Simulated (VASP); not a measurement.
# TaTeS in VASP: single point with PBE+D3(BJ)

Aim: the single point of TaTeS with PBE+D3(BJ).

All numbers are computed with VASP 6.6.1; they aren't measurements. Logs are shortened: lines on timing, memory, paths and dates and some standing lists are left out, and cuts for length are marked.

## (1) The cell of the first run

The cell holds a slab with vacuum, 3 atoms: a = 3.486 Å, b = 3.486 Å, c = 32.000 Å, α = 90.00°, β = 90.00°, γ = 120.00°.

## (2) Single point, PBE+D3(BJ)

Contents of POSCAR:

```
TaTeS
1.0
    3.4859045444      0.0000000000      0.0000000000
   -1.7429522722      3.0188818906      0.0000000000
    0.0000000000      0.0000000000     32.0000000000
Ta S Te
1 1 1
Direct
    0.0000000000      0.0000000000      0.5055031410
    0.3333333333      0.6666666667      0.5500116281
    0.3333333333      0.6666666667      0.4444852308
```

Contents of INCAR.step1:

```
PREC     = Accurate       # precision mode
ENCUT    = 400            # plane-wave cutoff, eV
EDIFF    = 1E-6           # SCF threshold, eV
ISMEAR   = 0              # smearing method
SIGMA    = 0.1            # smearing width, eV
LREAL    = F              # projectors in reciprocal space
LASPH    = T              # aspherical terms in the spheres
NELM     = 120            # most SCF steps
ALGO     = Normal         # electronic algorithm
ISIF     = 2              # what is computed and relaxed
LWAVE    = F              # write WAVECAR
LCHARG   = T              # write CHGCAR
LMAXMIX  = 4              # l up to which the mixer works
LDIPOL   = T            
IDIPOL   = 3            
DIPOL    = 0.5 0.5 0.500
GGA      = PE             # functional
IVDW     = 12             # dispersion correction
NBANDS   = 18             # bands
GGA_COMPAT= F            
NEDOS    = 2001           # points of the DOS
LORBIT   = 11             # projections on sites
NELMDL   = -8
```

Contents of KPOINTS.step1:

```
regular mesh
0
Gamma
  15 15 1
```

Contents of INCAR.step2:

```
PREC     = Accurate       # precision mode
ENCUT    = 400            # plane-wave cutoff, eV
EDIFF    = 1E-6           # SCF threshold, eV
ISMEAR   = -5             # smearing method
SIGMA    = 0.1            # smearing width, eV
LREAL    = F              # projectors in reciprocal space
LASPH    = T              # aspherical terms in the spheres
NELM     = 120            # most SCF steps
ALGO     = Normal         # electronic algorithm
ISIF     = 2              # what is computed and relaxed
LWAVE    = F              # write WAVECAR
LCHARG   = F              # write CHGCAR
LMAXMIX  = 4              # l up to which the mixer works
LDIPOL   = T            
IDIPOL   = 3            
DIPOL    = 0.5 0.5 0.500
GGA      = PE             # functional
IVDW     = 12             # dispersion correction
LORBIT   = 11             # projections on sites
NBANDS   = 18             # bands
NEDOS    = 1001           # points of the DOS
ICHARG   = 11             # starting density
GGA_COMPAT= F            
NELMDL   = -8
```

Contents of KPOINTS.step2:

```
regular mesh
0
Gamma
  23 23 1
```

Potentials or basis: VASP PAW PBE potentials, release 64 (Ta_pv, S, Te).

On the command line:

```sh
> cat potpaw_PBE.64/Ta_pv/POTCAR potpaw_PBE.64/S/POTCAR potpaw_PBE.64/Te/POTCAR > POTCAR
> cp INCAR.step1 INCAR
> cp KPOINTS.step1 KPOINTS
> mpirun -np 1 vasp_std > vasp.out
> cp INCAR.step2 INCAR
> cp KPOINTS.step2 KPOINTS
> mpirun -np 1 vasp_std > vasp.out
```

OUTCAR:

```text
PREC = Accurate
   ENCUT = 400
   EDIFF = 1E-6
   ISMEAR = -5
   LREAL = F
   LASPH = T
   NELM = 120
   ISIF = 2
   GGA = PE
   IVDW = 12
   LORBIT = 11
   ICHARG = 11
   NELMDL = -8
 IVDW          = 12

 ion  position               nearest neighbor table
   1  0.000  0.000  0.506-   2 2.47   2 2.47   2 2.47   3 2.80   3 2.80   3 2.80
   2  0.333  0.667  0.550-   1 2.47   1 2.47   1 2.47
   3  0.333  0.667  0.444-   1 2.80   1 2.80   1 2.80

  LATTYP: Found a hexagonal cell.
 ALAT       =     3.4859045444
 C/A-ratio  =     9.1798268118

  Lattice vectors:

 A1 = (   3.4859045444,   0.0000000000,   0.0000000000)
 A2 = (  -1.7429522722,   3.0188818906,   0.0000000000)
 A3 = (   0.0000000000,   0.0000000000,  32.0000000000)

Analysis of symmetry for initial positions (statically):
=====================================================================
 Subroutine PRICEL returns:
 Original cell was already a primitive cell.

 Routine SETGRP: Setting up the symmetry group for a
 hexagonal supercell.

 Subroutine GETGRP returns: Found  6 space group operations
 (whereof  6 operations were pure point group operations)
 out of a pool of 24 trial point group operations.

The static configuration has the point symmetry C_3v.

Analysis of symmetry for dynamics (positions and initial velocities):
=====================================================================
 Subroutine PRICEL returns:
 Original cell was already a primitive cell.

 Routine SETGRP: Setting up the symmetry group for a
 hexagonal supercell.

 Subroutine GETGRP returns: Found  6 space group operations
 (whereof  6 operations were pure point group operations)
 out of a pool of 24 trial point group operations.

The dynamic configuration has the point symmetry C_3v.

 Subroutine INISYM returns: Found  6 space group operations
 (whereof  6 operations are pure point group operations),
 and found     1 'primitive' translations

----------------------------------------------------------------------------------------

                                     Primitive cell

  volume of cell :     336.7531

  direct lattice vectors                    reciprocal lattice vectors
     3.485904544  0.000000000  0.000000000     0.286869588  0.165624234  0.000000000
    -1.742952272  3.018881891  0.000000000     0.000000000  0.331248468  0.000000000
     0.000000000  0.000000000 32.000000000     0.000000000  0.000000000  0.031250000

  length of vectors
     3.485904544  3.485904544 32.000000000     0.331248468  0.331248468  0.031250000

  position of ions in fractional coordinates (direct lattice)
     0.000000000  0.000000000  0.505503141
     0.333333333  0.666666667  0.550011628
     0.333333333  0.666666667  0.444485231

  ion indices of the primitive-cell ions
   primitive index   ion index
                 1           1
                 2           2
                 3           3

----------------------------------------------------------------------------------------

 KPOINTS: regular mesh

Automatic generation of k-mesh.
 Grid dimensions read from file:
 generate k-points for:   23   23    1

 Generating k-lattice:

  Cartesian coordinates                     Fractional coordinates (reciprocal lattice)
     0.012472591  0.007201054  0.000000000     0.043478261  0.000000000  0.000000000
     0.000000000  0.014402107  0.000000000     0.000000000  0.043478261  0.000000000
     0.000000000  0.000000000  0.031250000     0.000000000  0.000000000  1.000000000

  Length of vectors
     0.014402107  0.014402107  0.031250000

  Shift w.r.t. Gamma in fractional coordinates (k-lattice)
     0.000000000  0.000000000  0.000000000

 TETIRR: Found    276 inequivalent tetrahedra from     3174

 Subroutine IBZKPT returns following result:
 ===========================================

 Found     56 irreducible k-points:

 Following reciprocal coordinates:
            Coordinates               Weight
  0.000000  0.000000  0.000000      1.000000
  0.043478 -0.000000  0.000000      6.000000
  0.086957  0.000000  0.000000      6.000000
  0.130435 -0.000000  0.000000      6.000000
  0.173913  0.000000  0.000000      6.000000
  0.217391  0.000000  0.000000      6.000000
[... 16 lines left out ...]
  0.478261  0.043478  0.000000      6.000000
  0.086957  0.086957  0.000000      6.000000
 [... further k-points ...]
   k-points           NKPTS =     56   k-points in BZ     NKDIM =     56   number of bands    NBANDS=     18
   number of dos      NEDOS =   1001   number of ions     NIONS =      3
   total plane-waves  NPLWV = 120960
   dimension x,y,z NGX =    24 NGY =   24 NGZ =  210
   dimension x,y,z NGXF=    48 NGYF=   48 NGZF=  420
   ions per type =               1   1   1
   NGX,Y,Z   is equivalent  to a cutoff of  11.45, 11.45, 10.91 a.u.
   NGXF,Y,Z  is equivalent  to a cutoff of  22.89, 22.89, 21.82 a.u.
 SYSTEM =  unknown system
   PREC   = accura    normal or accurate (medium, high low for compatibility)
   ISTART =      0    job   : 0-new  1-cont  2-samecut
   ICHARG =     11    charge: 1-file 2-atom 10-const
   ISPIN  =      1    spin polarized calculation?
   LNONCOLLINEAR =      F non collinear calculations
   LSORBIT =      F    spin-orbit coupling
   LASPH  =      T    aspherical Exc in radial PAW
   ENCUT  =  400.0 eV  29.40 Ry    5.42 a.u.   5.68  5.68 52.18*2*pi/ulx,y,z
   NELM   =    120;   NELMIN=  2; NELMDL= -8     # of ELM steps
   EDIFF  = 0.1E-05   stopping-criterion for ELM
   LREAL  =      F    real-space projection
   EDIFFG = 0.1E-04   stopping-criterion for IOM
   NSW    =      0    number of steps for IOM
   IBRION =     -1    ionic relax: 0-MD 1-quasi-New 2-CG
   NFREE  =      0    steps in history (QN), initial steepest desc. (CG)
   ISIF   =      2    stress and relaxation
   ISYM   =      2    0-nonsym 1-usesym 2-fastsym
   POTIM  = 0.5000    time-step for ionic-motion
   TEBEG  =    0.0;   TEEND  =   0.0 temperature during run
   PSTRESS=    0.0 pullay stress
   NELECT =      23.0000    total number of electrons
   NUPDOWN=      -1.0000    fix difference up-down
   EMIN   =  10.00;   EMAX   =-10.00  energy-range for DOS
   EFERMI =   0.00;   METHOD = LEGACY
   ISMEAR =    -5;   SIGMA  =   0.10  broadening in eV -4-tet -1-fermi 0-gaus
   EFERMI_NEDOS =   21; number of points for ismear=-14 and -15
   IALGO  =     38    algorithm
   IMIX   =      4    mixing-type and parameters
     AMIX     =   0.40;   BMIX     =  1.00
     AMIX_MAG =   1.60;   BMIX_MAG =  1.00
  volume/ion in A,a.u.               =     112.25       757.51
  Fermi-wavevector in a.u.,A,eV,Ry     =   0.669186  1.264578  6.092825  0.447810
  Thomas-Fermi vector in A             =   1.744325
   LORBIT       =     11    0 simple, 1 ext, 2 COOP (PROOUT), +10 PAW based schemes
   GGA     = PE    functional components
   LHFCALC =     F    Hartree Fock is set to
   AEXX    =    0.0000 exact exchange contribution
   IVDW    =    12    specifies the selected vdW correction
   LEPSILON=     F    determine dielectric tensor
   LRPA    =     F    only Hartree local field effects (RPA)
 non-spin polarized calculation
 Fermi weights with tetrahedron method with Bloechl corrections
  energy-cutoff  :      400.00
  volume of cell :      336.75
 maximum number of plane-waves:      6165
 NGX is ok and might be reduce to    24

 number of electron      22.9999998 magnetization

 dipolmoment           0.000000      0.000000      0.035009 electrons x Angstroem

 Free energy of the ion-electron system (eV)
  ---------------------------------------------------
  ext. energy  EPLUGINS =         0.00000000
  ---------------------------------------------------
  free energy    TOTEN  =       -21.04824156 eV

  energy without entropy =      -21.04824156  energy(sigma->0) =      -21.04824156

 E-fermi :  -2.8719     XC(G=0):  -2.4564

 val. band max:       -2.8758625224   @ k =   0.2174   0.1304   0.0000
 cond. band min:      -2.8617079121   @ k =   0.2174   0.0870   0.0000
 fundamental gap:      0.0141546103
 Fermi energy:        -2.8719240092

 k-point     1 :       0.0000    0.0000    0.0000
  band No.  band energies     occupation
      1     -37.5518      2.00000
      2     -37.4841      2.00000
      3     -37.4841      2.00000
      4     -16.6445      2.00000
      5     -14.9353      2.00000
      6      -8.4234      2.00000
[... 10 lines left out ...]
     17       1.0063      0.00000
     18       1.8033      0.00000

 k-point     2 :       0.0435   -0.0000    0.0000
  band No.  band energies     occupation
      1     -37.5512      2.00000
      2     -37.4876      2.00000
      3     -37.4849      2.00000
      4     -16.6234      2.00000
      5     -14.9176      2.00000
      6      -8.3940      2.00000
[... 10 lines left out ...]
     17       1.1233      0.00000
     18       1.8714      0.00000

 k-point     3 :       0.0870    0.0000    0.0000
  band No.  band energies     occupation
      1     -37.5493      2.00000
      2     -37.4978      2.00000
      3     -37.4873      2.00000
      4     -16.5616      2.00000
      5     -14.8647      2.00000
      6      -8.3074      2.00000
[... 412 lines left out ...]
 k-point    23 :       0.4783    0.0435    0.0000
  band No.  band energies     occupation
      1     -37.6688      2.00000
      2     -37.5300      2.00000
      3     -37.5157      2.00000
      4     -15.4983      2.00000
      5     -13.3050      2.00000
      6      -8.6654      2.00000
[... 10 lines left out ...]
     17       1.9943      0.00000
     18       3.8772      0.00000

 k-point    24 :       0.0870    0.0870    0.0000
  band No.  band energies     occupation
      1     -37.5447      2.00000
      2     -37.5222      2.00000
      3     -37.4939      2.00000
      4     -16.4070      2.00000
      5     -14.7230      2.00000
      6      -8.0869      2.00000
[... 10 lines left out ...]
     17       1.6585      0.00000
     18       2.4183      0.00000

 [... further k-points ...]

------------------------ aborting loop because EDIFF is reached ----------------------------------------

 vacuum level on the upper side and lower side of the slab       (xc-potential included)         0.288        -0.302

 Edisp (eV)   -0.98104

 E8    (eV) :    -0.4739

  FORCE on cell =-STRESS in cart. coord.  units (eV):
  Direction    XX          YY          ZZ          XY          YZ          ZX
  --------------------------------------------------------------------------------------
  -------------------------------------------------------------------------------------
  Total       0.02781     0.02781    -0.03630     0.00000     0.00000     0.00000
  in kB       0.13229     0.13229    -0.17272     0.00000     0.00000     0.00000
  external pressure =        0.03 kB  Pullay stress =        0.00 kB

 VOLUME and BASIS-vectors are now :
 -----------------------------------------------------------------------------
  energy-cutoff  :      400.00
  volume of cell :      336.75
      direct lattice vectors                 reciprocal lattice vectors
     3.485904544  0.000000000  0.000000000     0.286869588  0.165624234  0.000000000
    -1.742952272  3.018881891  0.000000000     0.000000000  0.331248468  0.000000000
     0.000000000  0.000000000 32.000000000     0.000000000  0.000000000  0.031250000

 POSITION                                       TOTAL-FORCE (eV/Angst)
 -----------------------------------------------------------------------------------
      0.00000      0.00000     16.17610        -0.000000     -0.000000     -0.019706
     -0.00000      2.01259     17.60037         0.000000      0.000000      0.022520
     -0.00000      2.01259     14.22353        -0.000000      0.000000     -0.002814
 -----------------------------------------------------------------------------------
    total drift:                                0.000100     -0.000058     -0.000560

  FREE ENERGIE OF THE ION-ELECTRON SYSTEM (eV)
  ---------------------------------------------------
  free  energy   TOTEN  =       -22.0292849229 eV

  energy  without entropy=      -22.0292849229  energy(sigma->0) =      -22.02928492

 vacuum level on the upper side and lower side of the slab         2.530         1.928

 total charge

# of ion       s       p       d       tot
------------------------------------------
    1        0.286   6.172   2.321   8.779
    2        1.345   2.386   0.000   3.730
    3        1.384   2.017   0.057   3.458
--------------------------------------------------
tot          3.015  10.574   2.378  15.967
```

Run time: 6 min. Hardware: 1 thread of Intel Xeon 8259CL, shared host; peak memory 0.51 GiB.

What came out:

| Item | Value |
| --- | --- |
| Valence electrons inside the program's atomic spheres | Ta 8.78; S 3.73; Te 3.46 |
| Dispersion energy per atom | -0.327 eV |

Caveat: spin-orbit coupling is left out, which moves the levels of the heavy elements; an odd number of electrons without spin polarisation forces a metal; a magnetic or distorted state may lie lower.
